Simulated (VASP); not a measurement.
# NaScSi (I4/mmm) in VASP: single point with HSE06

Aim: the single point of NaScSi with HSE06.

Everything below comes from runs of VASP 6.6.1. Logs are shortened: lines on timing, memory, paths and dates and some standing lists are left out, and cuts for length are marked.

### 1 The cell of the first run

The structure is tetragonal, space group I4/mmm (No. 139). Conventional cell: a = 4.126 Å, b = 4.126 Å, c = 15.089 Å, α = 90.00°, β = 90.00°, γ = 90.00°. Within 3.6 Å of Sc (site symmetry mmm) lie 4 Si at 2.74 Å and 4 Sc at 2.92 Å and 4 Na at 3.35 Å. Si (site symmetry 4mm) has 4 Sc at 2.74 Å and 5 Na at 3.03 to 3.09 Å and 1 Si at 3.62 Å within 3.7 Å. Within 4.2 Å of Na (site symmetry 4mm) lie 5 Si at 3.03 to 3.09 Å and 4 Sc at 3.35 Å and 8 Na at 3.69 to 4.13 Å.

### 2 Single point, HSE06

The input, POSCAR:

```
NaScSi
1.0
    0.0000000000      4.1260990000      0.0000000000
    4.1260990000      0.0000000000      0.0000000000
    2.0630500000      2.0630500000     -7.5443140000
Sc Si Na
2 2 2
Direct
    0.5000000000      0.0000000000      0.0000000000
    0.0000000000      0.5000000000      0.0000000000
    0.1200000000      0.1200000000      0.7600000000
    0.8800000000      0.8800000000      0.2400000000
    0.3249000000      0.3249000000      0.3502000000
    0.6751000000      0.6751000000      0.6498000000
```

The input, INCAR.step1:

```
SYSTEM = NaScSi
ALGO = Normal
EDIFF = 1E-5
ENCUT = 400
GGA = PE
GGA_COMPAT = .False.
ISIF = 2
ISMEAR = -1
LASPH = .True.
LCHARG = .False.
LREAL = .False.
LWAVE = .True.
NBANDS = 31
NELM = 120
PREC = Accurate
SIGMA = 0.1
```

The input, INCAR.step2:

```
SYSTEM = NaScSi
ALGO = Normal
EDIFF = 1E-6
ENCUT = 400
GGA = PE
GGA_COMPAT = .False.
HFSCREEN = 0.2079
ISIF = 2
ISMEAR = -1
ISTART = 1
LASPH = .True.
LCHARG = .False.
LHFCALC = .True.
LREAL = .False.
LWAVE = .False.
NBANDS = 31
NELM = 120
PREC = Accurate
PRECFOCK = Normal
SIGMA = 0.1
```

The input, KPOINTS:

```
k-points
0
Gamma
  3 3 3
  0 0 0
```

Potentials or basis: VASP PAW PBE potentials, release 64 (Sc_sv, Si, Na_pv).

Run with:

```sh
cat potpaw_PBE.64/Sc_sv/POTCAR potpaw_PBE.64/Si/POTCAR potpaw_PBE.64/Na_pv/POTCAR > POTCAR
cp INCAR.step1 INCAR
mpirun -np 1 vasp_std > vasp.out
cp INCAR.step2 INCAR
mpirun -np 1 vasp_std > vasp.out
```

OUTCAR:

```text
SYSTEM = NaScSi
   EDIFF = 1E-6
   ENCUT = 400
   GGA = PE
   HFSCREEN = 0.2079
   ISIF = 2
   ISMEAR = -1
   ISTART = 1
   LASPH = .True.
   LHFCALC = .True.
   LREAL = .False.
   NELM = 120
   PREC = Accurate
   PRECFOCK = Normal

 ion  position               nearest neighbor table
   1  0.500  0.000  0.000-   3 2.74   4 2.74   4 2.74   3 2.74   2 2.92   2 2.92   2 2.92   2 2.92

   2  0.000  0.500  0.000-   3 2.74   4 2.74   4 2.74   3 2.74   1 2.92   1 2.92   1 2.92   1 2.92

   3  0.120  0.120  0.760-   2 2.74   1 2.74   1 2.74   2 2.74
   4  0.880  0.880  0.240-   1 2.74   2 2.74   1 2.74   2 2.74
   5  0.325  0.325  0.350-
   6  0.675  0.675  0.650-

  LATTYP: Found a body centered tetragonal cell.
 ALAT       =     4.1260990000
 C/A-ratio  =     3.6568749320

  Lattice vectors:

 A1 = (  -2.0630500000,   2.0630490000,   7.5443140000)
 A2 = (   2.0630490000,  -2.0630500000,   7.5443140000)
 A3 = (   2.0630500000,   2.0630500000,  -7.5443140000)

Analysis of symmetry for initial positions (statically):
=====================================================================
 Subroutine PRICEL returns:
 Original cell was already a primitive cell.

 Routine SETGRP: Setting up the symmetry group for a
 body centered tetragonal supercell.

 Subroutine GETGRP returns: Found 16 space group operations
 (whereof 16 operations were pure point group operations)
 out of a pool of 16 trial point group operations.

The static configuration has the point symmetry D_4h.

Analysis of symmetry for dynamics (positions and initial velocities):
=====================================================================
 Subroutine PRICEL returns:
 Original cell was already a primitive cell.

 Routine SETGRP: Setting up the symmetry group for a
 body centered tetragonal supercell.

 Subroutine GETGRP returns: Found 16 space group operations
 (whereof 16 operations were pure point group operations)
 out of a pool of 16 trial point group operations.

The dynamic configuration has the point symmetry D_4h.

 Subroutine INISYM returns: Found 16 space group operations
 (whereof 16 operations are pure point group operations),
 and found     1 'primitive' translations

[... 89 lines left out ...]
   ISIF   =      2    stress and relaxation
   ISYM   =      3    0-nonsym 1-usesym 2-fastsym
   POTIM  = 0.5000    time-step for ionic-motion
   TEBEG  =    0.0;   TEEND  =   0.0 temperature during run
   PSTRESS=    0.0 pullay stress
   NELECT =      44.0000    total number of electrons
   NUPDOWN=      -1.0000    fix difference up-down
   EMIN   =  10.00;   EMAX   =-10.00  energy-range for DOS
   EFERMI =   0.00;   METHOD = LEGACY
   ISMEAR =    -1;   SIGMA  =   0.10  broadening in eV -4-tet -1-fermi 0-gaus
   EFERMI_NEDOS =   21; number of points for ismear=-14 and -15
   IALGO  =     38    algorithm
   IMIX   =      1    mixing-type and parameters
     AMIX     =   0.40;   BMIX     =  1.00
     AMIX_MAG =   1.60;   BMIX_MAG =  1.00
  volume/ion in A,a.u.               =      21.41       144.46
  Fermi-wavevector in a.u.,A,eV,Ry     =   1.145494  2.164669 17.852964  1.312156
  Thomas-Fermi vector in A             =   2.282182
   LORBIT       =      0    0 simple, 1 ext, 2 COOP (PROOUT), +10 PAW based schemes
   GGA     = PE    functional components
   LHFCALC =     T    Hartree Fock is set to
   PRECFOCK=normal    Normal, Fast or Accurate (Low or Medium for compatibility)
   ENCUT4O =  -1.0   cutoff for four orbital integrals eV
   NKREDX  =     1    reduce k-point grid by
   NKREDY  =     1    reduce k-point grid by
   NKREDZ  =     1    reduce k-point grid by
   AEXX    =    0.2500 exact exchange contribution
   HFSCREEN=    0.2079 screening length (either q_TF or 0.3 A-1)
   HFSCREENC=   0.2079 screening length for correlation (either q_TF or 0.3 A-1)
   ENCUTFOCK=  -1.0 apply spherical cutoff to Coloumb kernel
   IVDW    =     0    specifies the selected vdW correction
   LEPSILON=     F    determine dielectric tensor
   LRPA    =     F    only Hartree local field effects (RPA)
 non-spin polarized calculation
  energy-cutoff  :      400.00
  volume of cell :      128.44
 maximum number of plane-waves:      2351
  NGX = 24; NGY = 24; NGZ = 42

 number of electron      44.0000010 magnetization

 Free energy of the ion-electron system (eV)
  ---------------------------------------------------
  ext. energy  EPLUGINS =         0.00000000
  ---------------------------------------------------
  free energy    TOTEN  =       -29.96326158 eV

  energy without entropy =      -29.82436163  energy(sigma->0) =      -29.89381160

 E-fermi :   3.4558     XC(G=0):  -7.6734

 val. band max:        3.3243235017   @ k =   0.3333   0.0000   0.0000
 cond. band min:       3.5179474323   @ k =  -0.3333   0.3333   0.0000
 fundamental gap:      0.1936239305
 Fermi energy:         3.4557508443

 k-point     1 :       0.0000    0.0000    0.0000
  band No.  band energies     occupation
      1     -50.0719      2.00000
      2     -49.9144      2.00000
      3     -27.4365      2.00000
      4     -27.4365      2.00000
      5     -27.1057      2.00000
      6     -26.9231      2.00000
[... 193 lines left out ...]
     30       7.5095      0.00000
     31       7.8815      0.00000

------------------------ aborting loop because EDIFF is reached ----------------------------------------

  FORCE on cell =-STRESS in cart. coord.  units (eV):
  Direction    XX          YY          ZZ          XY          YZ          ZX
  --------------------------------------------------------------------------------------
  -------------------------------------------------------------------------------------
  Total        3.6232696      3.6232696      6.3425204      0.0000000     -0.0000004     -0.0000004
  in kB       45.1972680     45.1972680     79.1176562      0.0000000     -0.0000052     -0.0000052
  external PRESSURE =      56.5040641 kB  Pullay stress =       0.0000000 kB

 VOLUME and BASIS-vectors are now :
 -----------------------------------------------------------------------------
  energy-cutoff  :      400.00
  volume of cell :      128.44
      direct lattice vectors                 reciprocal lattice vectors
     0.000000000  4.126099000  0.000000000     0.000000000  0.242359672  0.066275094
     4.126099000  0.000000000  0.000000000     0.242359672  0.000000000  0.066275094
     2.063050000  2.063050000 -7.544314000     0.000000000  0.000000000 -0.132550156

 POSITION                                       TOTAL-FORCE (eV/Angst)
 -----------------------------------------------------------------------------------
      0.00000      2.06305      0.00000        -0.000000     -0.000000      0.000000
      2.06305      0.00000      0.00000         0.000000      0.000000      0.000000
      2.06305      2.06305     -5.73368        -0.000000     -0.000000      0.499132
      4.12610      4.12610     -1.81064         0.000000      0.000000     -0.499132
      2.06305      2.06305     -2.64202         0.000000      0.000000     -0.675787
      4.12610      4.12610     -4.90230        -0.000000     -0.000000      0.675787
 -----------------------------------------------------------------------------------
    total drift:                                0.000000      0.000001     -0.000001

  FREE ENERGIE OF THE ION-ELECTRON SYSTEM (eV)
  ---------------------------------------------------
  free  energy   TOTEN  =       -29.9632615791 eV

  energy  without entropy=      -29.8243616257  energy(sigma->0) =      -29.89381160
```

OUTCAR.step1:

```text
SYSTEM = NaScSi
   EDIFF = 1E-5
   ENCUT = 400
   GGA = PE
   ISIF = 2
[... 422 lines left out ...]
      2.06305      2.06305     -5.73368        -0.000000     -0.000000      0.180606
      4.12610      4.12610     -1.81064         0.000000      0.000000     -0.180606
      2.06305      2.06305     -2.64202         0.000000      0.000000     -0.565950
      4.12610      4.12610     -4.90230        -0.000000     -0.000000      0.565950
 -----------------------------------------------------------------------------------
    total drift:                                0.000000     -0.000000      0.000000

  FREE ENERGIE OF THE ION-ELECTRON SYSTEM (eV)
  ---------------------------------------------------
  free  energy   TOTEN  =       -25.9511261852 eV

  energy  without entropy=      -25.7664090241  energy(sigma->0) =      -25.85876760
```

Run time: 53 min. Hardware: 1 thread of Intel Xeon 8259CL, shared host; peak memory 0.34 GiB.

What came out:

| Property | Result |
| --- | --- |
| Free energy | -29.9633 eV |
| Pressure | 5.7 GPa |
| Largest force | 0.676 eV/Å |
| Band gap on the k mesh | zero (bands 22 and 23 overlap by 0.54 eV) |

Forces in eV/Å, atoms in the order of the input:
```
Sc   0.000  0.000  0.000
Sc   0.000  0.000  0.000
Si   0.000  0.000  0.499
Si   0.000  0.000 -0.499
Na   0.000  0.000 -0.676
Na   0.000  0.000  0.676
```

Caveat: the k points lie up to 0.53 Å⁻¹ apart, too coarse for converged energies and pressures of a metal; the PAW data sets were made with another functional, which shifts forces and pressure a little.

The gap in the log of VASP goes by the Fermi energy; the results here count the filled bands.